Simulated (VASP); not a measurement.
# Cs: single point with PBE

Crystal: Cs.

```
Cs
1.0
     5.47611    0.00000    0.00000
    -2.73805    4.74245    0.00000
     0.00000    0.00000    9.00752
Cs
2
Direct
  0.00000 0.00000 0.00000
  0.33333 0.66667 0.50000
```

This isn't the form of Cs at room conditions, which is bcc.

* Program: VASP 6.6.1
* Task: single point
* Functional: PBE
* Potentials or basis: VASP PAW PBE potentials, release 64 (Cs_sv)
* Cutoff: 500 eV
* k mesh: 9 × 9 × 6
* Occupations: gaussian, width 0.1 eV
* Spin: no spin polarisation

```yaml
Pressure: 0.0 GPa
Band_gap_on_the_k_mesh: zero (bands 9 and 10 overlap by 1.86 eV)
```

Levels at points of the mesh, in eV from the Fermi level:
```
           k point  band 7  band 8  band 9  band 10  band 11  band 12
(0.00, 0.00, 0.00)  -10.62  -10.62   -1.68    -0.06     0.71     2.37
(0.00, 0.00, 0.50)  -10.63  -10.63   -1.08    -1.08     1.60     1.60
```

Run time: 3.4 min on 1 thread of Oxide Virtual Turin-like Processor (shared host), peak memory 0.36 GiB.

Caveat: spin-orbit coupling is left out, which moves the levels of the heavy elements.
